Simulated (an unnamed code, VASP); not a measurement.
## Two plane-wave programs on Mn3Si

The input INCAR:

```
  PREC = Accurate
  ENCUT = 520
  EDIFF = 1E-7
  ISMEAR = -1
  SIGMA = 0.05
  LREAL = F
  LASPH = T
  NELM = 150
  ALGO = Normal
  ISIF = 2
  LWAVE = F
  LCHARG = F
  ISPIN = 2
  MAGMOM = 4 4 4 0
  LORBIT = 11
  LMAXMIX = 4
  GGA = PS
  NBANDS = 34
```

The input KPOINTS:

```
Automatic mesh
0
Gamma
  8 8 8
```

Contents of POSCAR:

```
Mn3Si
1.0
    0.0000000000      2.8223330979      2.8223330979
    2.8223330979      0.0000000000      2.8223330979
    2.8223330979      2.8223330979      0.0000000000
Mn Si
3 1
Direct
    0.7500000000      0.7500000000      0.7500000000
    0.2500000000      0.2500000000      0.2500000000
    0.5000000000      0.5000000000      0.5000000000
    0.0000000000      0.0000000000      0.0000000000
```

input.yaml

```yaml
crystal:
  lattice:
    - [0.0, 2.8223330979, 2.8223330979]
    - [2.8223330979, 0.0, 2.8223330979]
    - [2.8223330979, 2.8223330979, 0.0]
  atoms:
    - { symbol: Mn, position: [0.75, 0.75, 0.75], spin: 4.0 }
    - { symbol: Mn, position: [0.25, 0.25, 0.25], spin: 4.0 }
    - { symbol: Mn, position: [0.5, 0.5, 0.5], spin: 4.0 }
    - { symbol: Si, position: [0.0, 0.0, 0.0] }
hamiltonian:
  xc: pbesol
  pseudopotentials: { kind: paw }
magnetization:
  spin_polarized: true
kpoints:
  mp_grid: { grid: [8, 8, 8] }
scf:
  occupations: { method: fermi_dirac, width: 0.05 }
output:
  forces: true
  stress: true
  eigenvalues: true
```

Alike in both runs: task single point; functional PBEsol; k mesh 8 × 8 × 8; occupations fermi-dirac, width 0.05 eV; collinear spin.

```csv
,VASP,unnamed code
version,VASP 6.6.1,unnamed code
potentials or method,"VASP PAW PBE potentials, release 64 (Mn_pv, Si)",unnamed-code PAW
plane-wave cutoff (eV),520,420
valence electrons in the cell,43,49
```

```csv
,VASP,unnamed code,unnamed code less VASP
gap on the k mesh at the Fermi level (eV),none,none,-
pressure (GPa),-8.5,-8.8,-0.29
net moment per atom (μB),0.26,0.26,0.000
size of the moment on the site where the two differ most (μB),2.47,2.38,-0.090
```

VASP's potentials were made for PBE, not for PBEsol. Site moments also hang on the region over which each program counts them. A gap of «none» marks a metal or a gap that the smearing closes. VASP's potentials hold 43 valence electrons a cell and the unnamed code's 49, so a difference there can come from the potentials and not from the codes.

Run times:

- unnamed code: 9.1 s of wall time on 1 thread of an Intel Xeon at 2.3 GHz, started by `dft run input.yaml --threads 1 --pin off --max-ram 3584MiB --backend cpu --events-out ev --progress --plain --runs-dir out`.

Each run was timed once on a shared host, so it is rough. A run may also have computed things that aren't shown. The unnamed code was a development build.
